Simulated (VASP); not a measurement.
Wanted: the native input for a VASP 6.6.1 run.

```yaml
Task: single point
Functional: PBE
Potentials_or_basis: VASP PAW PBE potentials, release 64 (Eu, Bi_d)
Cutoff: 520 eV
k_mesh: 8 × 8 × 8
Occupations: gaussian, width 0.05 eV
Spin: collinear spin, ferromagnetic start
Starting_moments: "[7.16, 0.0] μB"
Dipole_correction: no
Further_INCAR_settings: ALGO = Fast; EDIFF = 1e-07; NBANDS = 27
```

The structure of EuBi lies in POSCAR:

```
EuBi
1.0
    0.0000000000      3.5149781080      3.5149781080
    3.5149781080      0.0000000000      3.5149781080
    3.5149781080      3.5149781080      0.0000000000
Eu Bi
1 1
Direct
    0.0000000000      0.0000000000      0.0000000000
    0.2500000000      0.2500000000      0.2500000000
```

The input as run:

INCAR

```
PREC = Accurate ; ENCUT = 520
EDIFF = 1E-7 ; ISMEAR = 0
SIGMA = 0.05 ; LREAL = F
LASPH = T ; NELM = 150
ALGO = Fast ; ISIF = 2
LWAVE = F ; LCHARG = F
ISPIN = 2 ; MAGMOM = 7.16 0
LORBIT = 11 ; LMAXMIX = 6
GGA = PE ; NBANDS = 27
```

KPOINTS

```
regular mesh
0
Gamma
  8 8 8
```

Potentials or basis: VASP PAW PBE potentials, release 64 (Eu, Bi_d).

Launch:

```bash
$ cat potpaw_PBE.64/Eu/POTCAR potpaw_PBE.64/Bi_d/POTCAR > POTCAR
$ mpirun -np 1 vasp_std > vasp.out
```

Results of the run:

The pressure is 4.3 GPa. The band gap on the k mesh is zero (filled and empty bands overlap) and the net moment is 6.01 μB per cell. The site moments are Eu +6.37; Bi -0.30 μB. The valence electrons inside the program's atomic spheres are Eu 14.71; Bi 13.07.

Caveat: spin-orbit coupling is left out, which moves the levels of the heavy elements; without U or exact exchange the f levels are misplaced, which can close gaps and shift moments and volumes.

Run time: 15 min on 1 thread of Intel Xeon 6975P-C, with other jobs on the host, peak memory 0.38 GiB.
